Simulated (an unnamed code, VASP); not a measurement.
# One calculation of RbTl2N, two programs

```
CELL_PARAMETERS angstrom
4.37368 0.00000 0.00000
0.00000 5.82209 2.84301
0.00000 -5.82209 2.84301
ATOMIC_POSITIONS crystal
Rb 0.50000 0.86780 0.86780
Tl 0.00000 0.56653 0.22211
Tl 0.00000 0.22211 0.56653
N 0.00000 0.52968 0.52968
```

Alike in both runs: functional PBE; k mesh 8 × 8 × 8; occupations gaussian, width 0.1 eV; no spin polarisation.

The unnamed code relaxed the structure, and its values are those at the end. VASP's run is a single point on that final structure, the one shown.

```csv
,VASP,unnamed code
version,VASP 6.6.1,unnamed code
potentials or method,"VASP PAW PBE potentials, release 64 (Rb_sv, Tl_d, N), cutoff 520 eV","scalar-relativistic, plane waves, PAW"
valence electrons in the cell,40,40
```

|  | VASP | unnamed code | unnamed code less VASP |
| --- | --- | --- | --- |
| gap on the k mesh at the Fermi level (eV) | none | none | - |
| pressure (GPa) | 0.0 | 0.0 | 0.00 |
| rms of the force components (eV/Å) | 0.008 | 0.000 | -0.0078 |

A gap of «none» marks a metal or a gap that the smearing closes.

Neither program's run includes spin-orbit coupling.

Cost of the runs:

|  | unnamed code | VASP |
| --- | --- | --- |
| wall time | 12 min | not given |
| run on | 1 thread | 1 core |
| processor | Intel Xeon at 2.5 GHz (Skylake/Cascade Lake) | Intel Xeon Platinum 8488C (Sapphire Rapids) |
| launch command | `dft run input.yaml --threads 1 --pin off --max-ram 2560MiB --backend cpu --events-out ev --progress --plain --runs-dir out` | `mpirun -np 1 vasp_std > vasp.out` |

Each time is that of a single run on a shared host, so it is rough. The unnamed code's time covers its whole relaxation, of 9 steps. The unnamed code was a development build.
